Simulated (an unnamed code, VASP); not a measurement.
## SnO2: VASP beside the unnamed code

```
Sn O
1.0
    -4.82719    4.82719    0.00000
    -4.82719   -4.82719    0.00000
     4.82719    0.00000    6.47630
Sn O
8 16
Direct
  0.62500 0.12500 0.25000
  0.87500 0.37500 0.75000
  0.12500 0.62500 0.25000
  0.37500 0.87500 0.75000
  0.00000 0.00000 0.00000
  0.25000 0.25000 0.50000
  0.50000 0.50000 0.00000
  0.75000 0.75000 0.50000
  0.93158 0.12500 0.25000
  0.18158 0.37500 0.75000
  0.43158 0.62500 0.25000
  0.68158 0.87500 0.75000
  0.31842 0.12500 0.25000
  0.56842 0.37500 0.75000
  0.81842 0.62500 0.25000
  0.06842 0.87500 0.75000
  0.50000 0.19342 0.00000
  0.75000 0.44342 0.50000
  0.00000 0.69342 0.00000
  0.25000 0.94342 0.50000
  0.50000 0.80658 0.00000
  0.75000 0.05658 0.50000
  0.00000 0.30658 0.00000
  0.25000 0.55658 0.50000
```

Alike in both runs: task single point; functional PBE; k mesh 3 × 3 × 3; occupations gaussian, width 0.02 eV; no spin polarisation.

|  | VASP | unnamed code |
| --- | --- | --- |
| version | VASP 6.6.1 | unnamed code |
| potentials or method | VASP PAW PBE potentials, release 64 (Sn_d, O) | scalar-relativistic, plane waves, PAW |
| plane-wave cutoff (eV) | 520 | 420 |
| valence electrons in the cell | 208 | 208 |

The unnamed code gave:

| Item | Value |
| --- | --- |
| gap on the k mesh at the Fermi level (eV) | 0.68 |
| least direct gap on the mesh (eV) | 0.68 |
| pressure (GPa) | 0.0 |
| traceless stress, the component that is largest in VASP (GPa) | -0.02 |
| rms of the force components (eV/Å) | 0.000 |

Estimate VASP's values.

gap on the k mesh at the Fermi level (eV): 0.67; least direct gap on the mesh (eV): 0.67; pressure (GPa): 0.6; traceless stress, the component that is largest in VASP (GPa): 0.15; rms of the force components (eV/Å): 0.008.

Atom by atom the forces differ by 0.008 eV/Å (rms over components).

Run times:

|  | VASP | unnamed code |
| --- | --- | --- |
| wall time | not given | 3.7 s |
| run on | 1 core | 8 threads |
| processor | Intel Xeon Platinum 8488C (Sapphire Rapids) | Arm Neoverse V1 |
| launch command | `mpirun -np 1 vasp_std > vasp.out` | `dft run input.yaml --threads 8 --pin off --max-ram 16384MiB --backend cpu --events-out ev --progress --plain --runs-dir out` |

Each run was timed once on a host shared with other jobs, which can slow it. A run may also have computed things that aren't shown. The unnamed code was a development build.
